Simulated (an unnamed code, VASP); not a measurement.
**Rh in VASP and in the unnamed code**

POSCAR

```
Rh
1.0
    2.8079481983      0.0000000000      0.0000000000
   -1.4039740991      2.4317544722      0.0000000000
    0.0000000000      0.0000000000      4.1890362815
Rh
2
Direct
    0.6666666667      0.3333333333      0.7500000000
    0.3333333333      0.6666666667      0.2500000000
```

Contents of INCAR.step1:

```
SYSTEM = Rh
ALGO     = Normal         ! electronic algorithm
EDIFF    = 1E-4           ! SCF threshold, eV
ENCUT    = 520            ! plane-wave cutoff, eV
GGA      = PE             ! functional
ISMEAR   = 0              ! smearing method
LASPH    = .True.         ! aspherical terms in the spheres
LCHARG   = .False.        ! write CHGCAR
LREAL    = .False.        ! projectors in reciprocal space
LWAVE    = .True.         ! write WAVECAR
NBANDS   = 22             ! bands
NELM     = 60             ! most SCF steps
PREC     = Accurate       ! precision mode
SIGMA    = 0.15           ! smearing width, eV
```

File INCAR.step2:

```
SYSTEM = Rh
ALGO     = Normal         ! electronic algorithm
EDIFF    = 1E-6           ! SCF threshold, eV
ENCUT    = 520            ! plane-wave cutoff, eV
ISIF     = 2              ! what is computed and relaxed
ISMEAR   = 0              ! smearing method
ISTART   = 1            
LASPH    = .True.         ! aspherical terms in the spheres
LCHARG   = .False.        ! write CHGCAR
LMIXTAU  = .True.       
LREAL    = .False.        ! projectors in reciprocal space
LWAVE    = .False.        ! write WAVECAR
METAGGA  = R2SCAN         ! meta-GGA
NBANDS   = 22             ! bands
NELM     = 60             ! most SCF steps
PREC     = Accurate       ! precision mode
SIGMA    = 0.15           ! smearing width, eV
```

Contents of KPOINTS:

```
k-points
0
Gamma
  24 24 12
  0 0 0
```

Input for the unnamed code:

```yaml
crystal:
  lattice:
    - [2.8079481983, 0.0, 0.0]
    - [-1.4039740991, 2.4317544722, 0.0]
    - [0.0, 0.0, 4.1890362815]
  atoms:
    - { symbol: Rh, position: [0.6666666667, 0.3333333333, 0.75] }
    - { symbol: Rh, position: [0.3333333333, 0.6666666667, 0.25] }
basis:
  ecutwfc: 500
kpoints:
  mp_grid: { grid: [24, 24, 12] }
hamiltonian:
  xc: r2scan
scf:
  occupations: { method: gaussian, width: 0.15 }
output:
  forces: true
  stress: true
  eigenvalues: true
```

Alike in both runs: task single point; functional r2SCAN; k mesh 24 × 24 × 12; occupations gaussian, width 0.15 eV; no spin polarisation.

|  | VASP | unnamed code |
| --- | --- | --- |
| version | VASP 6.6.1 | unnamed code |
| potentials or method | VASP PAW PBE potentials, release 64 (Rh_pv) | scalar-relativistic, plane waves, PAW |
| plane-wave cutoff (eV) | 520 | 500 |
| valence electrons in the cell | 30 | 34 |

The unnamed code gave:

```
gap on the k mesh at the Fermi level (eV)                     : none
pressure (GPa)                                                : -7.6
traceless stress, the component that is largest in VASP (GPa) : 10.51
```

Problem. Estimate VASP's values.

Solution. gap on the k mesh at the Fermi level (eV): none; pressure (GPa): -6.6; traceless stress, the component that is largest in VASP (GPa): 10.74.

VASP's potentials were made for PBE, not for r2SCAN. A gap of «none» marks a metal or a gap that the smearing closes. The functional is the same, so the differences come from potentials, cutoffs and numerics. VASP's potentials hold 30 valence electrons a cell and the unnamed code's 34, so a difference there can come from the potentials and not from the codes.

How long it took:

|  | VASP | unnamed code |
| --- | --- | --- |
| wall time | not given | 23 s |
| run on | 1 core | 1 thread |
| processor | Intel Xeon 6975P-C (Granite Rapids) | Intel Xeon Platinum 8259CL (Skylake/Cascade Lake) |
| launch command | `mpirun -np 1 vasp_std > vasp.out` | `dft run input.yaml --threads 1 --pin off --max-ram 2560MiB --backend cpu --events-out ev --progress --plain --runs-dir out` |

Each run was timed once on a host shared with other jobs, which can slow it. A time includes anything else that the run computed. The unnamed code was a development build. These times show the scale of the cost.
